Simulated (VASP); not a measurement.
# RaS (Pm-3m) in VASP: settings compared, part 2 of 2

VASP 6.6.1. The steps go on from the part before.

## 5. Single point, r2SCAN+D4

This run uses another cell than the first one, of 30.60 Å³/atom.

File POSCAR:

```
RaS
1.0
    3.9407398938      0.0000000000      0.0000000000
    0.0000000000      3.9407398938      0.0000000000
    0.0000000000      0.0000000000      3.9407398938
Ra S
1 1
Direct
    0.0000000000      0.0000000000      0.0000000000
    0.5000000000      0.5000000000      0.5000000000
```

File INCAR.step1:

```
SYSTEM = RaS
PREC     = Accurate       ! precision mode
ENCUT    = 550            ! plane-wave cutoff, eV
ISMEAR   = 0              ! smearing method
SIGMA    = 0.05           ! smearing width, eV
LREAL    = .False.        ! projectors in reciprocal space
LASPH    = .True.         ! aspherical terms in the spheres
NELM     = 120            ! most SCF steps
NBANDS   = 15             ! bands
GGA      = PE             ! functional
ALGO     = Normal         ! electronic algorithm
EDIFF    = 1E-5           ! SCF threshold, eV
LWAVE    = .True.         ! write WAVECAR
LCHARG   = .False.        ! write CHGCAR
GGA_COMPAT= .False.
```

File INCAR.step2:

```
SYSTEM = RaS
PREC     = Accurate       ! precision mode
ENCUT    = 550            ! plane-wave cutoff, eV
EDIFF    = 1E-6           ! SCF threshold, eV
ISMEAR   = 0              ! smearing method
SIGMA    = 0.05           ! smearing width, eV
LREAL    = .False.        ! projectors in reciprocal space
LASPH    = .True.         ! aspherical terms in the spheres
NELM     = 120            ! most SCF steps
ALGO     = Normal         ! electronic algorithm
ISIF     = 2              ! what is computed and relaxed
LWAVE    = .False.        ! write WAVECAR
LCHARG   = .True.         ! write CHGCAR
METAGGA  = R2SCAN         ! meta-GGA
LMIXTAU  = .True.       
IVDW     = 13             ! dispersion correction
VDW_S6   = 1.0          
VDW_S8   = 0.6018749    
VDW_A1   = 0.51559235   
VDW_A2   = 5.77342911   
LELF     = .True.         ! ELF
LVHAR    = .True.       
NBANDS   = 15             ! bands
ISTART   = 1            
GGA_COMPAT= .False.
```

File KPOINTS:

```
Automatic mesh
0
Gamma
  6 6 6
  0 0 0
```

Potentials or basis: VASP PAW PBE potentials, release 64 (Ra_sv, S).

On the command line:

```bash
cat potpaw_PBE.64/Ra_sv/POTCAR potpaw_PBE.64/S/POTCAR > POTCAR
cp INCAR.step1 INCAR
mpirun -np 1 vasp_std > vasp.out
cp INCAR.step2 INCAR
mpirun -np 1 vasp_std > vasp.out
```

OUTCAR:

```text
SYSTEM = RaS
   PREC = Accurate
   ENCUT = 550
   EDIFF = 1E-6
   ISMEAR = 0
   LREAL = .False.
   LASPH = .True.
   NELM = 120
   ISIF = 2
   METAGGA = R2SCAN
   IVDW = 13
   ISTART = 1

 ion  position               nearest neighbor table
   1  0.000  0.000  0.000-
   2  0.500  0.500  0.500-

  LATTYP: Found a simple cubic cell.
 ALAT       =     3.9407398938

  Lattice vectors:

 A1 = (   3.9407398938,   0.0000000000,   0.0000000000)
 A2 = (   0.0000000000,   3.9407398938,   0.0000000000)
 A3 = (   0.0000000000,   0.0000000000,   3.9407398938)

Analysis of symmetry for initial positions (statically):
=====================================================================
 Subroutine PRICEL returns:
 Original cell was already a primitive cell.

 Routine SETGRP: Setting up the symmetry group for a
 simple cubic supercell.

 Subroutine GETGRP returns: Found 48 space group operations
 (whereof 48 operations were pure point group operations)
 out of a pool of 48 trial point group operations.

The static configuration has the point symmetry O_h .

Analysis of symmetry for dynamics (positions and initial velocities):
=====================================================================
 Subroutine PRICEL returns:
 Original cell was already a primitive cell.

 Routine SETGRP: Setting up the symmetry group for a
 simple cubic supercell.

 Subroutine GETGRP returns: Found 48 space group operations
 (whereof 48 operations were pure point group operations)
 out of a pool of 48 trial point group operations.

The dynamic configuration has the point symmetry O_h .

 Subroutine INISYM returns: Found 48 space group operations
 (whereof 48 operations are pure point group operations),
 and found     1 'primitive' translations

----------------------------------------------------------------------------------------

                                     Primitive cell

  volume of cell :      61.1974

  direct lattice vectors                    reciprocal lattice vectors
     3.940739894  0.000000000  0.000000000     0.253759453  0.000000000  0.000000000
     0.000000000  3.940739894  0.000000000     0.000000000  0.253759453  0.000000000
     0.000000000  0.000000000  3.940739894     0.000000000  0.000000000  0.253759453

  length of vectors
     3.940739894  3.940739894  3.940739894     0.253759453  0.253759453  0.253759453

  position of ions in fractional coordinates (direct lattice)
     0.000000000  0.000000000  0.000000000
     0.500000000  0.500000000  0.500000000

  ion indices of the primitive-cell ions
   primitive index   ion index
                 1           1
                 2           2

----------------------------------------------------------------------------------------

 KPOINTS: Automatic mesh

Automatic generation of k-mesh.
 Grid dimensions read from file:
 generate k-points for:    6    6    6

 Generating k-lattice:

  Cartesian coordinates                     Fractional coordinates (reciprocal lattice)
     0.042293242  0.000000000  0.000000000     0.166666667  0.000000000  0.000000000
     0.000000000  0.042293242  0.000000000     0.000000000  0.166666667  0.000000000
     0.000000000  0.000000000  0.042293242     0.000000000  0.000000000  0.166666667

  Length of vectors
     0.042293242  0.042293242  0.042293242

  Shift w.r.t. Gamma in fractional coordinates (k-lattice)
     0.000000000  0.000000000  0.000000000

 Subroutine IBZKPT returns following result:
 ===========================================

 Found     20 irreducible k-points:

 Following reciprocal coordinates:
            Coordinates               Weight
  0.000000  0.000000  0.000000      1.000000
  0.166667  0.000000  0.000000      6.000000
  0.333333  0.000000  0.000000      6.000000
  0.500000  0.000000  0.000000      3.000000
  0.166667  0.166667  0.000000     12.000000
  0.333333  0.166667  0.000000     24.000000
[... 12 lines left out ...]
  0.500000  0.500000  0.333333      6.000000
  0.500000  0.500000  0.500000      1.000000
   k-points           NKPTS =     20   k-points in BZ     NKDIM =     20   number of bands    NBANDS=     15
   number of dos      NEDOS =    301   number of ions     NIONS =      2
   total plane-waves  NPLWV =  27000
   dimension x,y,z NGX =    30 NGY =   30 NGZ =   30
   dimension x,y,z NGXF=    60 NGYF=   60 NGZF=   60
   ions per type =               1   1
   NGX,Y,Z   is equivalent  to a cutoff of  12.66, 12.66, 12.66 a.u.
   NGXF,Y,Z  is equivalent  to a cutoff of  25.31, 25.31, 25.31 a.u.
 SYSTEM =  RaS
   PREC   = accura    normal or accurate (medium, high low for compatibility)
   ISTART =      1    job   : 0-new  1-cont  2-samecut
   ICHARG =      0    charge: 1-file 2-atom 10-const
   ISPIN  =      1    spin polarized calculation?
   LNONCOLLINEAR =      F non collinear calculations
   LSORBIT =      F    spin-orbit coupling
   LASPH  =      T    aspherical Exc in radial PAW
   ENCUT  =  550.0 eV  40.42 Ry    6.36 a.u.   7.54  7.54  7.54*2*pi/ulx,y,z
   NELM   =    120;   NELMIN=  2; NELMDL=  0     # of ELM steps
   EDIFF  = 0.1E-05   stopping-criterion for ELM
   LREAL  =      F    real-space projection
   EDIFFG = 0.1E-04   stopping-criterion for IOM
   NSW    =      0    number of steps for IOM
   IBRION =     -1    ionic relax: 0-MD 1-quasi-New 2-CG
   NFREE  =      0    steps in history (QN), initial steepest desc. (CG)
   ISIF   =      2    stress and relaxation
   ISYM   =      2    0-nonsym 1-usesym 2-fastsym
   POTIM  = 0.5000    time-step for ionic-motion
   TEBEG  =    0.0;   TEEND  =   0.0 temperature during run
   PSTRESS=    0.0 pullay stress
   NELECT =      16.0000    total number of electrons
   NUPDOWN=      -1.0000    fix difference up-down
   EMIN   =  10.00;   EMAX   =-10.00  energy-range for DOS
[... 5 lines left out ...]
     AMIX     =   0.40;   BMIX     =  1.00
     AMIX_MAG =   1.60;   BMIX_MAG =  1.00
  volume/ion in A,a.u.               =      30.60       206.49
  Fermi-wavevector in a.u.,A,eV,Ry     =   1.046816  1.978196 14.909590  1.095824
  Thomas-Fermi vector in A             =   2.181670
   LORBIT       =      0    0 simple, 1 ext, 2 COOP (PROOUT), +10 PAW based schemes
   METAGGA = R2SCAN    functional components
   LHFCALC =     F    Hartree Fock is set to
   AEXX    =    0.0000 exact exchange contribution
   IVDW    =    13    specifies the selected vdW correction
   LEPSILON=     F    determine dielectric tensor
   LRPA    =     F    only Hartree local field effects (RPA)
 non-spin polarized calculation
 Gauss-broadening in eV      SIGMA  =   0.05
  energy-cutoff  :      550.00
  volume of cell :       61.20
 maximum number of plane-waves:      1856
   NGX = 15   NGY = 15   NGZ = 15

 number of electron      16.0000002 magnetization

 Free energy of the ion-electron system (eV)
  ---------------------------------------------------
  ext. energy  EPLUGINS =         0.00000000
  ---------------------------------------------------
  free energy    TOTEN  =       -76.68801766 eV

  energy without entropy =      -76.68801766  energy(sigma->0) =      -76.68801766

 E-fermi :   3.9687     XC(G=0):  -9.9387

 val. band max:        3.6792990371   @ k =   0.0000   0.0000   0.0000
 cond. band min:       6.0068417380   @ k =   0.0000   0.0000   0.0000
 fundamental gap:      2.3275427009
 Fermi energy:         3.9686724574

 k-point     1 :       0.0000    0.0000    0.0000
  band No.  band energies     occupation
      1     -25.9344      2.00000
      2      -7.6031      2.00000
      3      -6.8639      2.00000
      4      -6.8639      2.00000
      5      -6.8639      2.00000
      6       3.6793      2.00000
      7       3.6793      2.00000
      8       3.6793      2.00000
      9       6.0068      0.00000
     10       6.0068      0.00000
     11       7.5052      0.00000
     12      11.8604      0.00000
     13      11.8604      0.00000
     14      11.8604      0.00000
     15      13.2765      0.00000
[... 325 lines left out ...]
 k-point    20 :       0.5000    0.5000    0.5000
  band No.  band energies     occupation
      1     -25.7398      2.00000
      2      -7.6243      2.00000
      3      -7.6243      2.00000
      4      -7.6243      2.00000
      5      -6.8925      2.00000
      6       1.2233      2.00000
      7       1.2233      2.00000
      8       1.2233      2.00000
      9      12.2100      0.00000
     10      12.2100      0.00000
     11      12.2100      0.00000
     12      12.3309      0.00000
     13      12.3309      0.00000
     14      12.3309      0.00000
     15      14.4147      0.00000

------------------------ aborting loop because EDIFF is reached ----------------------------------------

  DFT-D4 for vdW energy calculation

  Edisp (eV):   -0.22915

  FORCE on cell =-STRESS in cart. coord.  units (eV):
  Direction    XX          YY          ZZ          XY          YZ          ZX
  --------------------------------------------------------------------------------------
  -------------------------------------------------------------------------------------
  Total      -0.23392    -0.23392    -0.23392     0.00000     0.00000    -0.00000
  in kB      -6.12408    -6.12408    -6.12408     0.00000     0.00000    -0.00000
  external pressure =       -6.12 kB  Pullay stress =        0.00 kB

 VOLUME and BASIS-vectors are now :
 -----------------------------------------------------------------------------
  energy-cutoff  :      550.00
  volume of cell :       61.20
      direct lattice vectors                 reciprocal lattice vectors
     3.940739894  0.000000000  0.000000000     0.253759453  0.000000000  0.000000000
     0.000000000  3.940739894  0.000000000     0.000000000  0.253759453  0.000000000
     0.000000000  0.000000000  3.940739894     0.000000000  0.000000000  0.253759453

 POSITION                                       TOTAL-FORCE (eV/Angst)
 -----------------------------------------------------------------------------------
      0.00000      0.00000      0.00000         0.000000      0.000000      0.000000
      1.97037      1.97037      1.97037         0.000000      0.000000      0.000000
 -----------------------------------------------------------------------------------
    total drift:                                0.000000     -0.000000     -0.000000

  FREE ENERGIE OF THE ION-ELECTRON SYSTEM (eV)
  ---------------------------------------------------
  free  energy   TOTEN  =       -76.9171726279 eV

  energy  without entropy=      -76.9171726279  energy(sigma->0) =      -76.91717263
```

Wall time 52 s (1 thread of Intel Xeon Platinum 8488C (Sapphire Rapids), shared host); peak memory 0.19 GiB.

Results:

| Property | Result |
| --- | --- |
| Free energy | -76.9172 eV |
| Pressure | -0.6 GPa |
| Band gap on the k mesh | 2.33 eV |
| Dispersion energy per atom | -0.115 eV |

Caveat: the PAW data sets were made with another functional, which shifts forces and pressure a little; spin-orbit coupling is left out, which moves the levels of the heavy elements. A k mesh can miss the band edges.

## 6. Single point, r2SCAN

This run uses another cell than the first one, of 30.72 Å³/atom.

File POSCAR:

```
RaS
1.0
    3.9460082689      0.0000000000      0.0000000000
    0.0000000000      3.9460082689      0.0000000000
    0.0000000000      0.0000000000      3.9460082689
Ra S
1 1
Direct
    0.0000000000      0.0000000000      0.0000000000
    0.5000000000      0.5000000000      0.5000000000
```

File INCAR.step1:

```
PREC = Accurate ; ENCUT = 550
ISMEAR = 0 ; SIGMA = 0.05
LREAL = False ; LASPH = True
NELM = 120 ; NBANDS = 15
GGA = PE ; ALGO = Normal
EDIFF = 1E-5 ; LWAVE = True
LCHARG = False ; GGA_COMPAT = False
```

File INCAR.step2:

```
PREC = Accurate ; ENCUT = 550
EDIFF = 1E-6 ; ISMEAR = 0
SIGMA = 0.05 ; LREAL = False
LASPH = True ; NELM = 120
ALGO = Normal ; ISIF = 2
LWAVE = False ; LCHARG = True
METAGGA = R2SCAN ; LMIXTAU = True
LELF = True ; LVHAR = True
NBANDS = 15 ; ISTART = 1
GGA_COMPAT = False
```

File KPOINTS:

```
regular mesh
0
Gamma
  6 6 6
```

Potentials or basis: VASP PAW PBE potentials, release 64 (Ra_sv, S).

On the command line:

```bash
cat potpaw_PBE.64/Ra_sv/POTCAR potpaw_PBE.64/S/POTCAR > POTCAR
cp INCAR.step1 INCAR
mpirun -np 1 vasp_std > vasp.out
cp INCAR.step2 INCAR
mpirun -np 1 vasp_std > vasp.out
```

OUTCAR:

```text
PREC = Accurate
   ENCUT = 550
   EDIFF = 1E-6
   ISMEAR = 0
   LREAL = False
   LASPH = True
   NELM = 120
   ISIF = 2
   METAGGA = R2SCAN
   ISTART = 1

 ion  position               nearest neighbor table
   1  0.000  0.000  0.000-
   2  0.500  0.500  0.500-

  LATTYP: Found a simple cubic cell.
 ALAT       =     3.9460082689

  Lattice vectors:

[... 536 lines left out ...]
     13      12.2753      0.00000
     14      12.2753      0.00000
     15      14.3674      0.00000

------------------------ aborting loop because EDIFF is reached ----------------------------------------

  FORCE on cell =-STRESS in cart. coord.  units (eV):
  Direction    XX          YY          ZZ          XY          YZ          ZX
  --------------------------------------------------------------------------------------
  -------------------------------------------------------------------------------------
  Total       -0.0781009     -0.0781009     -0.0781009     -0.0000000     -0.0000000      0.0000000
  in kB       -2.0365392     -2.0365392     -2.0365392     -0.0000000     -0.0000000      0.0000000
  external PRESSURE =      -2.0365392 kB  Pullay stress =       0.0000000 kB

 VOLUME and BASIS-vectors are now :
 -----------------------------------------------------------------------------
  energy-cutoff  :      550.00
  volume of cell :       61.44
      direct lattice vectors                 reciprocal lattice vectors
     3.946008269  0.000000000  0.000000000     0.253420655  0.000000000  0.000000000
     0.000000000  3.946008269  0.000000000     0.000000000  0.253420655  0.000000000
     0.000000000  0.000000000  3.946008269     0.000000000  0.000000000  0.253420655

 POSITION                                       TOTAL-FORCE (eV/Angst)
 -----------------------------------------------------------------------------------
      0.00000      0.00000      0.00000         0.000000      0.000000      0.000000
      1.97300      1.97300      1.97300         0.000000      0.000000      0.000000
 -----------------------------------------------------------------------------------
    total drift:                                0.000000     -0.000000     -0.000000

  FREE ENERGIE OF THE ION-ELECTRON SYSTEM (eV)
  ---------------------------------------------------
  free  energy   TOTEN  =       -76.6878739742 eV

  energy  without entropy=      -76.6878739742  energy(sigma->0) =      -76.68787397
```

Wall time 60 s (1 thread of Intel Xeon Platinum 8488C (Sapphire Rapids), shared host); peak memory 0.19 GiB.

Results:

| Quantity | Value |
| --- | --- |
| Free energy | -76.6879 eV |
| Pressure | -0.2 GPa |
| Band gap on the k mesh | 2.33 eV |

Levels at points of the mesh, in eV from the valence-band top:
```csv
k point,band 6,band 7,band 8,band 9,band 10,band 11
"(0.00, 0.00, 0.00)",0.00,0.00,0.00,2.33,2.33,3.80
"(0.50, 0.00, 0.00)",-2.70,-0.56,-0.56,3.48,5.94,6.82
"(0.50, 0.50, 0.00)",-1.00,-1.00,-0.06,2.86,4.25,5.54
"(0.50, 0.50, 0.50)",-2.44,-2.44,-2.44,8.50,8.50,8.50
```

Caveat: the PAW data sets were made with another functional, which shifts forces and pressure a little; spin-orbit coupling is left out, which moves the levels of the heavy elements.

## 7. Overview

| level | cell | gap on the mesh (eV) | pressure (GPa) |
| --- | --- | --- | --- |
| r2SCAN | a = 3.914 Å, 2 atoms | 2.29 | 1.0 |
| r2SCAN | a = 3.941 Å, 2 atoms | 2.33 | 0.0 |
| r2SCAN+D4 | a = 3.941 Å, 2 atoms | 2.33 | -0.6 |
| r2SCAN | a = 3.946 Å, 2 atoms | 2.33 | -0.2 |

Alike in all rows: task single point; potentials or basis VASP PAW PBE potentials, release 64 (Ra_sv, S); no spin polarisation; k mesh 6 × 6 × 6; cutoff (eV) 550; smearing gaussian 0.05 eV.

Caveats: the PAW data sets were made with another functional, which shifts forces and pressure a little; spin-orbit coupling is left out, which moves the levels of the heavy elements.

Total energies depend on the potentials used, so only differences within one code and one set of settings carry meaning.
